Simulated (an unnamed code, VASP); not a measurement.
# SiO2: VASP beside the unnamed code

INCAR

```
PREC = Accurate
ENCUT = 600
EDIFF = 1E-7
ISMEAR = 0
SIGMA = 0.1
LREAL = False
LASPH = True
NELM = 100
ALGO = Normal
ISIF = 3
LWAVE = False
LCHARG = False
GGA = PE
IBRION = 2
NSW = 80
EDIFFG = -0.025
```

Contents of KPOINTS:

```
Automatic mesh
0
Gamma
  4 4 2
```

File POSCAR:

```
SiO2
1.0
    2.5640343830     -2.5569875795     -3.6359289809
    2.5391304233     -2.4642260730      3.5557597337
   -5.0349467226     -4.9529955687     -0.0462335180
Si O
4 8
Direct
    0.0069720684      0.0122586648     -0.0094491789
    0.4996732417      0.5467143778      0.5064382238
    0.4826286528      1.0158337838      0.7574282274
    1.0160841277      0.4902728336      0.2698791627
    0.3924435581      0.1913192090      0.5807389145
    0.9593487644      0.7118922700      0.0662550334
    0.7913776215      0.0359748009      0.8537422963
    0.2933600809      0.5395698213      0.3249103458
    0.2915182457      0.0368800311      0.9063340098
    0.8486758583      0.5194083570      0.4094451422
    0.4669576252      0.7043054908      0.6717927585
    0.9509601552      0.1955703601      0.1624850647
```

Input for the unnamed code:

```yaml
crystal:
  lattice:
    - [2.564034383, -2.5569875795, -3.6359289809]
    - [2.5391304233, -2.464226073, 3.5557597337]
    - [-5.0349467226, -4.9529955687, -0.046233518]
  atoms:
    - { symbol: Si, position: [0.0069720684, 0.0122586648, -0.0094491789] }
    - { symbol: Si, position: [0.4996732417, 0.5467143778, 0.5064382238] }
    - { symbol: Si, position: [0.4826286528, 1.0158337838, 0.7574282274] }
    - { symbol: Si, position: [1.0160841277, 0.4902728336, 0.2698791627] }
    - { symbol: O, position: [0.3924435581, 0.191319209, 0.5807389145] }
    - { symbol: O, position: [0.9593487644, 0.71189227, 0.0662550334] }
    - { symbol: O, position: [0.7913776215, 0.0359748009, 0.8537422963] }
    - { symbol: O, position: [0.2933600809, 0.5395698213, 0.3249103458] }
    - { symbol: O, position: [0.2915182457, 0.0368800311, 0.9063340098] }
    - { symbol: O, position: [0.8486758583, 0.519408357, 0.4094451422] }
    - { symbol: O, position: [0.4669576252, 0.7043054908, 0.6717927585] }
    - { symbol: O, position: [0.9509601552, 0.1955703601, 0.1624850647] }
basis:
  ecutwfc: 420
kpoints:
  mp_grid: { grid: [4, 4, 2] }
hamiltonian:
  xc: pbe
scf:
  occupations: { method: gaussian, width: 0.1 }
  lower_state_search: "off"
output:
  forces: true
  stress: true
  eigenvalues: true
relax:
  adjacent_minimum: "off"
  f_tol: 0.025
  max_steps: 60
  cell: { stress_tol: 0.25 }
```

Change from the starting cell: cell x2, atoms moved at random (sigma 0.1 Å) and cell strained at random (1.5 %), then relaxed without symmetry.

Alike in both runs: task relaxation of cell and atoms; functional PBE; k mesh 4 × 4 × 2; occupations gaussian, width 0.1 eV; no spin polarisation.

|  | VASP | unnamed code |
| --- | --- | --- |
| version | VASP 6.6.1 | unnamed code |
| potentials or method | VASP PAW PBE potentials, release 64 (Si, O), cutoff 600 eV | scalar-relativistic, plane waves, PAW |
| valence electrons in the cell | 64 | 64 |

VASP gave:

```
gap on the k mesh at the Fermi level, each at its own relaxed structure (eV) : 5.73
relaxed volume (Å³/atom)                                                     : 15.56
relaxed cell length with the largest relative difference (Å)                 : 7.117
```

Task: What did the unnamed code give for the same quantities?

Result: gap on the k mesh at the Fermi level, each at its own relaxed structure (eV): 5.73; relaxed volume (Å³/atom): 15.54; relaxed cell length with the largest relative difference (Å): 7.110.

The k mesh is coarse, so the values compare programs but aren't converged.

Cost of the runs:

|  | VASP | unnamed code |
| --- | --- | --- |
| wall time | not given | 234 s |
| run on | 1 core | 1 thread |
| processor | Intel Xeon 6975P-C (Granite Rapids) | AMD EPYC (Zen 3) |
| launch command | `mpirun -np 1 vasp_std > vasp.out` | `dft run input.yaml --threads 1 --pin off --max-ram 2560MiB --backend cpu --events-out ev --progress --plain --runs-dir out` |

Each time is that of a single run on a host shared with other jobs, which can slow it. The unnamed code's time covers its whole relaxation, of 7 steps. The unnamed code was a development build. These times show the scale of the cost.
